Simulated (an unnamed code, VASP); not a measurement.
TaAs: VASP beside the unnamed code

Contents of INCAR:

```
PREC     = Accurate       # precision mode
ENCUT    = 510            # plane-wave cutoff, eV
EDIFF    = 1E-6           # SCF threshold, eV
ISMEAR   = -1             # smearing method
SIGMA    = 0.05           # smearing width, eV
LREAL    = F              # projectors in reciprocal space
LASPH    = T              # aspherical terms in the spheres
NELM     = 120            # most SCF steps
ALGO     = Normal         # electronic algorithm
ISIF     = 2              # what is computed and relaxed
LWAVE    = F              # write WAVECAR
LCHARG   = F              # write CHGCAR
GGA      = PS             # functional
NBANDS   = 36             # bands
GGA_COMPAT= F
```

KPOINTS

```
Automatic mesh
0
Gamma
  11 11 11
```

The input POSCAR:

```
TaAs
1.0
   -1.7218133622      1.7218133622      5.8679415361
    1.7218133622     -1.7218133622      5.8679415361
    1.7218133622      1.7218133622     -5.8679415361
Ta As
2 2
Direct
    0.4999673000      0.4999673000      0.0000000000
    0.2499673000      0.7499673000      0.5000000000
    0.0826321200      0.0826321200      0.0000000000
    0.8326321200      0.3326321200      0.5000000000
```

input.yaml

```yaml
crystal:
  lattice:
    - [-1.7218133622, 1.7218133622, 5.8679415361]
    - [1.7218133622, -1.7218133622, 5.8679415361]
    - [1.7218133622, 1.7218133622, -5.8679415361]
  atoms:
    - { symbol: Ta, position: [0.4999673, 0.4999673, 0.0] }
    - { symbol: Ta, position: [0.2499673, 0.7499673, 0.5] }
    - { symbol: As, position: [0.08263212, 0.08263212, 0.0] }
    - { symbol: As, position: [0.83263212, 0.33263212, 0.5] }
hamiltonian:
  xc: pbesol
  pseudopotentials: { kind: paw }
kpoints:
  mp_grid: { grid: [11, 11, 11] }
  band_path:
    path:
      - [[0.0, 0.0, 0.0], [-0.5, 0.5, 0.0], [-0.5, 0.5, -0.0430497462], [-0.2715248731, 0.2715248731, -0.2715248731], [0.0, 0.0, 0.0], [0.5, 0.5, -0.5], [0.2715248731, 0.7284751269, -0.7284751269], [0.0, 0.5, -0.5], [-0.25, 0.75, -0.25], [0.0430497462, 0.9569502538, -0.5], [0.5, 0.5, -0.5]]
      - [[-0.5, 0.5, 0.0], [-0.25, 0.75, -0.25]]
    npoints: 14
scf:
  occupations: { method: fermi_dirac, width: 0.05 }
  n_extra_bands: 10
output:
  forces: true
  stress: true
  eigenvalues: true
  fatbands: true
  write_density: true
  write_potential: true
  elf: true
  volumetric_format: npy
```

Alike in both runs: functional PBEsol; k mesh 11 × 11 × 11; occupations fermi-dirac, width 0.05 eV; no spin polarisation.

|  | VASP | unnamed code |
| --- | --- | --- |
| version | VASP 6.6.1 | unnamed code |
| potentials or method | VASP PAW PBE potentials, release 64 (Ta_sv_GW, As_d) | unnamed-code PAW |
| plane-wave cutoff (eV) | 510 | 420 |
| valence electrons in the cell | 56 | 56 |
| task | single point | band structure |

VASP gave:

* gap on the k mesh at the Fermi level (eV): none
* pressure (GPa): -4.1
* traceless stress, the component that is largest in VASP (GPa): -0.40
* rms of the force components (eV/Å): 0.013

Q: Estimate the unnamed code's values.

A: gap on the k mesh at the Fermi level (eV): none; pressure (GPa): -3.8; traceless stress, the component that is largest in VASP (GPa): -0.39; rms of the force components (eV/Å): 0.013.

VASP's potentials were made for PBE, not for PBEsol. Atom by atom the forces differ by 0.000 eV/Å (rms over components). A gap of «none» marks a metal or a gap that the smearing closes.

Neither program's run includes spin-orbit coupling.

Run times:

|  | VASP | unnamed code |
| --- | --- | --- |
| wall time | not given | 47 s |
| run on | 1 core | 2 threads |
| processor | Intel Xeon 6975P-C (Granite Rapids) | Arm Neoverse V1 |
| launch command | `mpirun -np 1 vasp_std > vasp.out` | `dft run input.yaml --threads 2 --pin off --max-ram 5632MiB --backend cpu --events-out ev --progress --plain --runs-dir out` |

Each run was timed once on a shared host, so it is rough. A run may also have computed things that aren't shown. The unnamed code was a development build. These times show the scale of the cost.
